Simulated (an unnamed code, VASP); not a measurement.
One calculation of C, two programs

Contents of INCAR:

```
SYSTEM = C
PREC = Accurate
ENCUT = 600
EDIFF = 1E-6
ISMEAR = -1
SIGMA = 0.05
LREAL = .False.
LASPH = .True.
NELM = 60
ALGO = Normal
ISIF = 3
LWAVE = .False.
LCHARG = .False.
GGA = PE
IBRION = 2
NSW = 60
EDIFFG = -0.01
```

File KPOINTS:

```
Automatic mesh
0
Gamma
  13 13 8
  0 0 0
```

Contents of POSCAR:

```
C
1.0
    2.1273203072     -1.2282824400      0.0000000000
    2.1273203072      1.2282824400      0.0000000000
   -1.3790696309      0.0000000000      3.5028300786
C
2
Direct
    0.1666444700      0.1666444700      0.9999069600
    0.8333555300      0.8333555300      0.0000930400
```

File input.yaml:

```yaml
crystal:
  lattice:
    - [2.1273203072, -1.22828244, 0.0]
    - [2.1273203072, 1.22828244, 0.0]
    - [-1.3790696309, 0.0, 3.5028300786]
  atoms:
    - { symbol: C, position: [0.16664447, 0.16664447, 0.99990696] }
    - { symbol: C, position: [0.83335553, 0.83335553, 9.304e-05] }
hamiltonian:
  xc: pbe
  pseudopotentials: { kind: paw }
kpoints:
  mp_grid: { grid: [13, 13, 8] }
scf:
  occupations: { method: fermi_dirac, width: 0.05 }
output:
  forces: true
  stress: true
  eigenvalues: true
  write_density: true
  write_potential: true
  elf: true
  volumetric_format: npy
relax:
  f_tol: 0.01
  max_steps: 40
  cell: { stress_tol: 0.05 }
```

Alike in both runs: task relaxation of cell and atoms; functional PBE; k mesh 13 × 13 × 8; occupations fermi-dirac, width 0.05 eV; no spin polarisation.

```csv
,VASP,unnamed code
version,VASP 6.6.1,unnamed code
potentials or method,"VASP PAW PBE potentials, release 64 (C)",unnamed-code PAW
plane-wave cutoff (eV),600,420
valence electrons in the cell,8,8
```

|  | VASP | unnamed code | unnamed code less VASP |
| --- | --- | --- | --- |
| gap on the k mesh at the Fermi level, each at its own relaxed structure (eV) | 1.27 | 1.37 | +0.107 |
| relaxed volume (Å³/atom) | 10.50 | 11.27 | +0.761 |
| relaxed cell length with the largest relative difference (Å) | 4.225 | 4.505 | +0.2800 |

One of these differences is far larger than is usual between the two programs; its cause wasn't traced.

Noted on the unnamed code's run: the volume moved by over 15 %; odd divisions of the mesh miss points on the zone boundary, where band edges often lie, so the gap on the mesh can be too wide; the plane-wave basis is chosen anew once the cell has moved, so the energies of steps on either side of that aren't comparable.

How long it took:

|  | VASP | unnamed code |
| --- | --- | --- |
| wall time | not given | 33 s |
| run on | 1 core | 2 threads |
| processor | Intel Xeon 8259CL | Intel Xeon Platinum 8488C (Sapphire Rapids) |
| launch command | `mpirun -np 1 vasp_std > vasp.out` | `dft run input.yaml --threads 2 --pin off --max-ram 5632MiB --backend cpu --events-out ev --progress --plain --runs-dir out` |

Each time is that of a single run on a host shared with other jobs, which can slow it. The unnamed code's time covers its whole relaxation, of 22 steps. The unnamed code was a development build.
